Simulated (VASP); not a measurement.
The system is CsCaBO3.

```
Cs Ca B O
1.0
     7.57200    0.00000    0.00000
     0.00000    7.57200    0.00000
     0.00000    0.00000    7.57200
Cs Ca B O
4 4 4 12
Direct
  0.63993 0.36007 0.86007
  0.86007 0.63993 0.36007
  0.13993 0.13993 0.13993
  0.36007 0.86007 0.63993
  0.85682 0.85682 0.85682
  0.64318 0.14318 0.35682
  0.35682 0.64318 0.14318
  0.14318 0.35682 0.64318
  0.09600 0.59600 0.90400
  0.40400 0.40400 0.40400
  0.59600 0.90400 0.09600
  0.90400 0.09600 0.59600
  0.08690 0.73370 0.02420
  0.41310 0.26630 0.52420
  0.58690 0.76630 0.97580
  0.91310 0.23370 0.47580
  0.02420 0.08690 0.73370
  0.52420 0.41310 0.26630
  0.97580 0.58690 0.76630
  0.47580 0.91310 0.23370
  0.73370 0.02420 0.08690
  0.26630 0.52420 0.41310
  0.76630 0.97580 0.58690
  0.23370 0.47580 0.91310
```

| Item | Value |
| --- | --- |
| Program | VASP 6.6.1 |
| Task | relaxation of cell and atoms |
| Functional | PBEsol |
| Potentials or basis | VASP PAW PBE potentials, release 64 (Cs_sv, Ca_sv, B, O) |
| Cutoff | 600 eV |
| k mesh | 4 × 4 × 4 |
| Occupations | fermi-dirac, width 0.02 eV |
| Spin | no spin polarisation |

At the start: pressure -0.0 GPa; volume 18.09 Å³/atom.

Question: How do energy, volume and symmetry change on relaxing?

Answer: Over 33 steps the energy falls by 2.2 meV/atom and the volume is 17.77 Å³/atom (-1.7 %); space group P2_13 (No. 198, to 0.1 Å) before and after.

Step by step:
| step | energy change (eV) | largest force (eV/Å) | pressure (GPa) | volume (Å³) |
| --- | --- | --- | --- | --- |
| 1 | 0.0000 | 0.4178 | -0.05 | 434.14 |
| 2 | -0.0068 | 0.4248 | -1.52 | 433.80 |
| 3 | -0.0297 | 0.1174 | -0.83 | 433.96 |
| 4 | -0.0469 | 0.0984 | -0.15 | 428.56 |
| 5 | -0.0469 | 0.1132 | -0.09 | 428.20 |
| 6 | -0.0488 | 0.0373 | 0.00 | 427.04 |
| 7 | -0.0489 | 0.0164 | 0.03 | 426.66 |
| 8 | -0.0489 | 0.0157 | 0.03 | 426.70 |
| 9 | -0.0489 | 0.0216 | 0.02 | 426.80 |
| 10 | -0.0489 | 0.0169 | 0.02 | 426.73 |
| 11 | -0.0491 | 0.0164 | 0.00 | 426.84 |
| 12 | -0.0496 | 0.0254 | -0.07 | 427.19 |
| 13 | -0.0499 | 0.0490 | -0.20 | 427.88 |
| 14 | -0.0499 | 0.0486 | -0.20 | 427.88 |
| 15 | -0.0500 | 0.0453 | -0.20 | 427.90 |
| 16 | -0.0502 | 0.0410 | -0.19 | 427.92 |
| 17 | -0.0504 | 0.0325 | -0.18 | 427.98 |
| 18 | -0.0508 | 0.0309 | -0.16 | 428.08 |
| 19 | -0.0506 | 0.0599 | -0.12 | 428.29 |
| 20 | -0.0508 | 0.0351 | -0.14 | 428.15 |
| 21 | -0.0511 | 0.0341 | -0.13 | 428.00 |
| 22 | -0.0518 | 0.0342 | -0.07 | 427.57 |
| 23 | -0.0525 | 0.0428 | 0.05 | 426.71 |
| 24 | -0.0528 | 0.0336 | -0.01 | 426.59 |
| 25 | -0.0529 | 0.0335 | -0.03 | 426.54 |
| 26 | -0.0530 | 0.0222 | -0.02 | 426.41 |
| 27 | -0.0531 | 0.0151 | 0.02 | 426.08 |
| 28 | -0.0531 | 0.0137 | 0.02 | 426.15 |
| 29 | -0.0532 | 0.0102 | 0.03 | 426.16 |
| 30 | -0.0532 | 0.0213 | 0.06 | 426.19 |
| 31 | -0.0533 | 0.0190 | 0.05 | 426.23 |
| 32 | -0.0534 | 0.0138 | 0.03 | 426.35 |
| 33 | -0.0535 | 0.0055 | -0.02 | 426.59 |

Final structure:
```
Cs Ca B O
1.0
     7.52783    0.00000    0.00000
     0.00000    7.52783    0.00000
     0.00000    0.00000    7.52783
Cs Ca B O
4 4 4 12
Direct
  0.63923 0.36077 0.86077
  0.86077 0.63923 0.36077
  0.13923 0.13923 0.13923
  0.36077 0.86077 0.63923
  0.85601 0.85601 0.85601
  0.64399 0.14399 0.35601
  0.35601 0.64399 0.14399
  0.14399 0.35601 0.64399
  0.09484 0.59484 0.90516
  0.40516 0.40516 0.40516
  0.59484 0.90516 0.09484
  0.90516 0.09484 0.59484
  0.08390 0.73307 0.02782
  0.41610 0.26693 0.52782
  0.58390 0.76693 0.97218
  0.91610 0.23307 0.47218
  0.02782 0.08390 0.73307
  0.52782 0.41610 0.26693
  0.97218 0.58390 0.76693
  0.47218 0.91610 0.23307
  0.73307 0.02782 0.08390
  0.26693 0.52782 0.41610
  0.76693 0.97218 0.58390
  0.23307 0.47218 0.91610
```

Caveat: the PAW data sets were made with another functional, which shifts forces and pressure a little.

Timing: the PBEsol cell relaxation behind this (24 atoms in its input) took 39 min (wall time) on 4 MPI ranks of Intel Xeon Platinum 8559C (Emerald Rapids). Command: `mpirun -np 4 vasp_std > vasp.out`. The host was shared, so the time is rough.
